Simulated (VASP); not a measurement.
# RbCu (Fm-3m) in VASP: further runs

RbCu is run at these levels: PBE; tasks: relaxation of cell and atoms, single point.

All numbers are computed with VASP 6.6.1; they aren't measurements. Logs are shortened: lines on timing, memory, paths and dates and some standing lists are left out, and cuts for length are marked.

**1. The cell of the first run**

The structure is cubic, space group Fm-3m (No. 225). The conventional cell has a = 5.423 Å, b = 5.423 Å, c = 5.423 Å, α = 90.00°, β = 90.00°, γ = 90.00°. Rb (site symmetry m-3m) has 6 Cu at 2.71 Å within 3.6 Å. Cu (site symmetry m-3m) has 6 Rb at 2.71 Å within 3.6 Å.

The cell was generated, and may not be a known phase.

**2. Relaxation of cell and atoms, PBE**

INCAR

```
SYSTEM = RbCu
PREC = Accurate
ENCUT = 600
EDIFF = 1E-7
ISMEAR = 0
SIGMA = 0.1
LREAL = .FALSE.
LASPH = .TRUE.
NELM = 120
ALGO = Normal
ISIF = 3
LWAVE = .FALSE.
LCHARG = .FALSE.
GGA = PE
IBRION = 2
NSW = 90
EDIFFG = -0.04
GGA_COMPAT = .FALSE.
NELMIN = 4
```

KPOINTS

```
regular mesh
0
G
  6 6 6
  0 0 0
```

POSCAR

```
RbCu
1.0
    0.0000000000      2.7116539900      2.7116539900
    2.7116539900      0.0000000000      2.7116539900
    2.7116539900      2.7116539900      0.0000000000
Rb Cu
1 1
Direct
    0.5000000000      0.5000000000      0.5000000000
    0.0000000000      0.0000000000      0.0000000000
```

Potentials or basis: VASP PAW PBE potentials, release 64 (Rb_sv, Cu).

On the command line:

```bash
cat potpaw_PBE.64/Rb_sv/POTCAR potpaw_PBE.64/Cu/POTCAR > POTCAR
mpirun -np 1 vasp_std > vasp.out
```

OUTCAR:

```text
SYSTEM = RbCu
   PREC = Accurate
   ENCUT = 600
   EDIFF = 1E-7
   ISMEAR = 0
   LREAL = .FALSE.
   LASPH = .TRUE.
   NELM = 120
   ISIF = 3
   GGA = PE
   IBRION = 2
   NSW = 90
   EDIFFG = -0.04
   NELMIN = 4

 ion  position               nearest neighbor table
   1  0.500  0.500  0.500-   2 2.71   2 2.71   2 2.71   2 2.71   2 2.71   2 2.71
   2  0.000  0.000  0.000-   1 2.71   1 2.71   1 2.71   1 2.71   1 2.71   1 2.71

  LATTYP: Found a face centered cubic cell.
 ALAT       =     5.4233079800

  Lattice vectors:

 A1 = (   0.0000000000,   2.7116539900,   2.7116539900)
 A2 = (   2.7116539900,   0.0000000000,   2.7116539900)
 A3 = (   2.7116539900,   2.7116539900,   0.0000000000)

Analysis of symmetry for initial positions (statically):
=====================================================================
 Subroutine PRICEL returns:
 Original cell was already a primitive cell.

 Routine SETGRP: Setting up the symmetry group for a
 face centered cubic supercell.

 Subroutine GETGRP returns: Found 48 space group operations
 (whereof 48 operations were pure point group operations)
 out of a pool of 48 trial point group operations.

The static configuration has the point symmetry O_h .

Analysis of symmetry for dynamics (positions and initial velocities):
=====================================================================
 Subroutine PRICEL returns:
 Original cell was already a primitive cell.

 Routine SETGRP: Setting up the symmetry group for a
 face centered cubic supercell.

 Subroutine GETGRP returns: Found 48 space group operations
 (whereof 48 operations were pure point group operations)
 out of a pool of 48 trial point group operations.

The dynamic configuration has the point symmetry O_h .

 Subroutine INISYM returns: Found 48 space group operations
 (whereof 48 operations are pure point group operations),
 and found     1 'primitive' translations

----------------------------------------------------------------------------------------

                                     Primitive cell

  volume of cell :      39.8779

  direct lattice vectors                    reciprocal lattice vectors
     0.000000000  2.711653990  2.711653990    -0.184389307  0.184389307  0.184389307
     2.711653990  0.000000000  2.711653990     0.184389307 -0.184389307  0.184389307
     2.711653990  2.711653990  0.000000000     0.184389307  0.184389307 -0.184389307

  length of vectors
     3.834857849  3.834857849  3.834857849     0.319371648  0.319371648  0.319371648

  position of ions in fractional coordinates (direct lattice)
     0.500000000  0.500000000  0.500000000
     0.000000000  0.000000000  0.000000000

  ion indices of the primitive-cell ions
   primitive index   ion index
                 1           1
                 2           2

----------------------------------------------------------------------------------------

 KPOINTS: regular mesh

Automatic generation of k-mesh.
 Grid dimensions read from file:
 generate k-points for:    6    6    6

 Generating k-lattice:

  Cartesian coordinates                     Fractional coordinates (reciprocal lattice)
    -0.030731551  0.030731551  0.030731551     0.166666667  0.000000000  0.000000000
     0.030731551 -0.030731551  0.030731551     0.000000000  0.166666667  0.000000000
     0.030731551  0.030731551 -0.030731551     0.000000000  0.000000000  0.166666667

  Length of vectors
     0.053228608  0.053228608  0.053228608

  Shift w.r.t. Gamma in fractional coordinates (k-lattice)
     0.000000000  0.000000000  0.000000000

 Subroutine IBZKPT returns following result:
 ===========================================

 Found     16 irreducible k-points:

 Following reciprocal coordinates:
            Coordinates               Weight
  0.000000  0.000000  0.000000      1.000000
  0.166667  0.000000  0.000000      8.000000
  0.333333  0.000000  0.000000      8.000000
  0.500000  0.000000  0.000000      4.000000
  0.166667  0.166667  0.000000      6.000000
  0.333333  0.166667  0.000000     24.000000
[... 8 lines left out ...]
 -0.333333  0.333333  0.166667     24.000000
 -0.333333  0.500000  0.166667     12.000000
   k-points           NKPTS =     16   k-points in BZ     NKDIM =     16   number of bands    NBANDS=     14
   number of dos      NEDOS =    301   number of ions     NIONS =      2
   total plane-waves  NPLWV =  32768
   dimension x,y,z NGX =    32 NGY =   32 NGZ =   32
   dimension x,y,z NGXF=    64 NGYF=   64 NGZF=   64
   ions per type =               1   1
   NGX,Y,Z   is equivalent  to a cutoff of  13.87, 13.87, 13.87 a.u.
   NGXF,Y,Z  is equivalent  to a cutoff of  27.74, 27.74, 27.74 a.u.
 SYSTEM =  RbCu
   PREC   = accura    normal or accurate (medium, high low for compatibility)
   ISTART =      0    job   : 0-new  1-cont  2-samecut
   ICHARG =      2    charge: 1-file 2-atom 10-const
   ISPIN  =      1    spin polarized calculation?
   LNONCOLLINEAR =      F non collinear calculations
   LSORBIT =      F    spin-orbit coupling
   LASPH  =      T    aspherical Exc in radial PAW
   ENCUT  =  600.0 eV  44.10 Ry    6.64 a.u.   7.66  7.66  7.66*2*pi/ulx,y,z
   NELM   =    120;   NELMIN=  4; NELMDL= -5     # of ELM steps
   EDIFF  = 0.1E-06   stopping-criterion for ELM
   LREAL  =      F    real-space projection
   EDIFFG = -.4E-01   stopping-criterion for IOM
   NSW    =     90    number of steps for IOM
   IBRION =      2    ionic relax: 0-MD 1-quasi-New 2-CG
   NFREE  =      1    steps in history (QN), initial steepest desc. (CG)
   ISIF   =      3    stress and relaxation
   ISYM   =      2    0-nonsym 1-usesym 2-fastsym
   POTIM  = 0.5000    time-step for ionic-motion
   TEBEG  =    0.0;   TEEND  =   0.0 temperature during run
   PSTRESS=    0.0 pullay stress
   NELECT =      20.0000    total number of electrons
   NUPDOWN=      -1.0000    fix difference up-down
   EMIN   =  10.00;   EMAX   =-10.00  energy-range for DOS
   EFERMI =   0.00;   METHOD = LEGACY
   ISMEAR =     0;   SIGMA  =   0.10  broadening in eV -4-tet -1-fermi 0-gaus
   EFERMI_NEDOS =   21; number of points for ismear=-14 and -15
   IALGO  =     38    algorithm
   IMIX   =      4    mixing-type and parameters
     AMIX     =   0.40;   BMIX     =  1.00
     AMIX_MAG =   1.60;   BMIX_MAG =  1.00
  volume/ion in A,a.u.               =      19.94       134.55
  Fermi-wavevector in a.u.,A,eV,Ry     =   1.300690  2.457948 23.018271  1.691795
  Thomas-Fermi vector in A             =   2.431873
   LORBIT       =      0    0 simple, 1 ext, 2 COOP (PROOUT), +10 PAW based schemes
   GGA     = PE    functional components
   LHFCALC =     F    Hartree Fock is set to
   AEXX    =    0.0000 exact exchange contribution
   IVDW    =     0    specifies the selected vdW correction
   LEPSILON=     F    determine dielectric tensor
   LRPA    =     F    only Hartree local field effects (RPA)
 conjugate gradient relaxation of ions
 non-spin polarized calculation
 Gauss-broadening in eV      SIGMA  =   0.10
  energy-cutoff  :      600.00
  volume of cell :       39.88
 maximum number of plane-waves:      1363
 NGX is ok and might be reduce to    32

--------------------------------------- Ionic step        1  -------------------------------------------

 number of electron      20.0000011 magnetization

 Free energy of the ion-electron system (eV)
  ---------------------------------------------------
  ext. energy  EPLUGINS =         0.00000000
  ---------------------------------------------------
  free energy    TOTEN  =        -1.25443751 eV

  energy without entropy =       -1.25443751  energy(sigma->0) =       -1.25443751

 E-fermi :   4.5536     XC(G=0): -10.2964

 val. band max:        4.0108142221   @ k =   0.5000   0.1667   0.0000
 cond. band min:       5.1805323809   @ k =   0.5000   0.1667   0.0000
 fundamental gap:      1.1697181587
 Fermi energy:         4.5535915661

 k-point     1 :       0.0000    0.0000    0.0000
  band No.  band energies     occupation
      1     -23.0690      2.00000
      2      -6.7631      2.00000
      3      -6.7631      2.00000
      4      -6.7631      2.00000
      5       0.2138      2.00000
      6       1.3295      2.00000
      7       1.3295      2.00000
      8       1.3404      2.00000
      9       1.3404      2.00000
     10       1.3404      2.00000
     11      10.0304      0.00000
     12      10.0304      0.00000
     13      10.0304      0.00000
     14      12.5837      0.00000
[... 662 lines left out ...]
 POSITION                                       TOTAL-FORCE (eV/Angst)
 -----------------------------------------------------------------------------------
      3.67174      3.67174      3.67174        -0.000000     -0.000000     -0.000000
      7.34348      3.67174      3.67174         0.000000      0.000000      0.000000
 -----------------------------------------------------------------------------------
    total drift:                                0.000000     -0.000000      0.000000

  FREE ENERGIE OF THE ION-ELECTRON SYSTEM (eV)
  ---------------------------------------------------
  free  energy   TOTEN  =        -3.5764532113 eV

  energy  without entropy=       -3.5764532113  energy(sigma->0) =       -3.57645321

--------------------------------------- Ionic step        5  -------------------------------------------

 number of electron      19.9999966 magnetization

 Free energy of the ion-electron system (eV)
  ---------------------------------------------------
  ext. energy  EPLUGINS =         0.00000000
  ---------------------------------------------------
  free energy    TOTEN  =        -3.58945182 eV

  energy without entropy =       -3.58945182  energy(sigma->0) =       -3.58945182

 E-fermi :  -0.2998     XC(G=0):  -6.7335

 val. band max:       -0.7588052641   @ k =   0.5000   0.0000   0.0000
 cond. band min:       0.5320681137   @ k =   0.5000   0.0000   0.0000
 fundamental gap:      1.2908733778
 Fermi energy:        -0.2997983591

 k-point     1 :       0.0000    0.0000    0.0000
  band No.  band energies     occupation
      1     -27.4233      2.00000
      2     -11.4901      2.00000
      3     -11.4901      2.00000
      4     -11.4901      2.00000
      5      -2.6009      2.00000
      6      -1.1067      2.00000
      7      -1.1067      2.00000
      8      -1.0955      2.00000
      9      -1.0955      2.00000
     10      -1.0955      2.00000
     11       4.9535      0.00000
     12       4.9535      0.00000
     13       4.9535      0.00000
     14       5.3068      0.00000
[... 275 lines left out ...]
 POSITION                                       TOTAL-FORCE (eV/Angst)
 -----------------------------------------------------------------------------------
      3.58724      3.58724      3.58724        -0.000000     -0.000000      0.000000
     -0.00000      0.00000      0.00000         0.000000      0.000000     -0.000000
 -----------------------------------------------------------------------------------
    total drift:                                0.000000     -0.000000     -0.000000

  FREE ENERGIE OF THE ION-ELECTRON SYSTEM (eV)
  ---------------------------------------------------
  free  energy   TOTEN  =        -3.5894518167 eV

  energy  without entropy=       -3.5894518167  energy(sigma->0) =       -3.58945182

 reached required accuracy - stopping structural energy minimisation
```

It took 84 s on 1 thread of Intel Xeon 8481C, shared host; peak memory 0.19 GiB.

Results:

```
Free energy                           : -3.5895 eV
Relaxed volume                        : 46.16 Å³/atom
Relaxed cell                          : a = 5.073 Å, b = 5.073 Å, c = 5.073 Å, α = 60.00°, β = 60.00°, γ = 60.00°
Space group after relaxing (to 0.1 Å) : Fm-3m (No. 225)
Energy gained by relaxing             : 1167.5 meV/atom
Ionic steps                           : 5
Pressure after relaxing               : -0.1 GPa
Band gap on the k mesh                : 1.29 eV
```

The path:
```
step  energy change (eV)  largest force (eV/Å)  pressure (GPa)  volume (Å³)
   1              0.0000                0.0000           29.29        39.88
   2             -2.0620                0.0000            4.55        64.83
   3             -2.2589                0.0000            1.86        75.16
   4             -2.3220                0.0000           -0.50        99.00
   5             -2.3350                0.0000           -0.09        92.32
```

Final structure:
```cif
data_structure
_symmetry_space_group_name_H-M 'P 1'
_symmetry_Int_Tables_number 1
_cell_length_a 5.0731
_cell_length_b 5.0731
_cell_length_c 5.0731
_cell_angle_alpha 60.000
_cell_angle_beta 60.000
_cell_angle_gamma 60.000
_cell_volume 92.32
loop_
_atom_site_label
_atom_site_type_symbol
_atom_site_fract_x
_atom_site_fract_y
_atom_site_fract_z
_atom_site_occupancy
Rb1 Rb 0.50000 0.50000 0.50000 1
Cu1 Cu 0.00000 0.00000 0.00000 1
```

Levels at points of the mesh, in eV from the valence-band top:
```tsv
k point	band 6	band 7	band 8	band 9	band 10	band 11	band 12	band 13	band 14
(0.00, 0.00, 0.00)	-0.35	-0.35	-0.34	-0.34	-0.34	5.71	5.71	5.71	6.07
(0.50, 0.00, 0.00)	-0.30	-0.30	-0.26	-0.26	0.00	1.29	3.97	3.97	6.57
(0.50, 0.50, 0.00)	-0.40	-0.31	-0.25	-0.25	-0.20	2.40	4.12	4.54	4.54
```

Caveat: the volume moved by over 15 % at a fixed basis, so the end points are rough. A k mesh can miss the band edges.

**3. Single point, PBE**

This run uses another cell than the first one, of 44.28 Å³/atom.

INCAR

```
SYSTEM = RbCu
PREC = Accurate
ENCUT = 600
EDIFF = 1E-6
ISMEAR = 0
SIGMA = 0.1
LREAL = .False.
LASPH = .True.
NELM = 120
ALGO = Normal
ISIF = 2
LWAVE = .False.
LCHARG = .False.
GGA = PE
NBANDS = 17
GGA_COMPAT = .False.
```

KPOINTS

```
Automatic mesh
0
Gamma
  6 6 6
  0 0 0
```

POSCAR

```
RbCu
1.0
    0.0000000000      3.5377486151      3.5377486151
    3.5377486151      0.0000000000      3.5377486151
    3.5377486151      3.5377486151      0.0000000000
Rb Cu
1 1
Direct
    0.5000000000      0.5000000000      0.5000000000
    0.0000000000      0.0000000000      0.0000000000
```

Potentials or basis: VASP PAW PBE potentials, release 64 (Rb_sv, Cu).

On the command line:

```bash
cat potpaw_PBE.64/Rb_sv/POTCAR potpaw_PBE.64/Cu/POTCAR > POTCAR
mpirun -np 1 vasp_std > vasp.out
```

OUTCAR:

```text
SYSTEM = RbCu
   PREC = Accurate
   ENCUT = 600
   EDIFF = 1E-6
   ISMEAR = 0
   LREAL = .False.
   LASPH = .True.
   NELM = 120
   ISIF = 2
   GGA = PE

 ion  position               nearest neighbor table
   1  0.500  0.500  0.500-   2 3.54   2 3.54   2 3.54   2 3.54   2 3.54   2 3.54
   2  0.000  0.000  0.000-   1 3.54   1 3.54   1 3.54   1 3.54   1 3.54   1 3.54

  LATTYP: Found a face centered cubic cell.
 ALAT       =     7.0754972302

  Lattice vectors:

 A1 = (   0.0000000000,   3.5377486151,   3.5377486151)
 A2 = (   3.5377486151,   0.0000000000,   3.5377486151)
[... 495 lines left out ...]

  FORCE on cell =-STRESS in cart. coord.  units (eV):
  Direction    XX          YY          ZZ          XY          YZ          ZX
  --------------------------------------------------------------------------------------
  -------------------------------------------------------------------------------------
  Total        0.1178065      0.1178065      0.1178065      0.0000000      0.0000000      0.0000000
  in kB        2.1314188      2.1314188      2.1314188      0.0000000      0.0000000      0.0000000
  external PRESSURE =       2.1314188 kB  Pullay stress =       0.0000000 kB

 VOLUME and BASIS-vectors are now :
 -----------------------------------------------------------------------------
  energy-cutoff  :      600.00
  volume of cell :       88.55
      direct lattice vectors                 reciprocal lattice vectors
     0.000000000  3.537748615  3.537748615    -0.141332823  0.141332823  0.141332823
     3.537748615  0.000000000  3.537748615     0.141332823 -0.141332823  0.141332823
     3.537748615  3.537748615  0.000000000     0.141332823  0.141332823 -0.141332823

 POSITION                                       TOTAL-FORCE (eV/Angst)
 -----------------------------------------------------------------------------------
      3.53775      3.53775      3.53775         0.000000     -0.000000     -0.000000
      0.00000      0.00000      0.00000        -0.000000      0.000000      0.000000
 -----------------------------------------------------------------------------------
    total drift:                                0.000000     -0.000000     -0.000000

  FREE ENERGIE OF THE ION-ELECTRON SYSTEM (eV)
  ---------------------------------------------------
  free  energy   TOTEN  =        -3.6171921332 eV

  energy  without entropy=       -3.6171921332  energy(sigma->0) =       -3.61719213
```

Wall time 38 s (1 thread of Intel Xeon 8481C, shared host); peak memory 0.24 GiB.

Results:

```yaml
Free_energy: -3.6172 eV
Pressure: 0.2 GPa
Band_gap_on_the_k_mesh: 1.25 eV
```
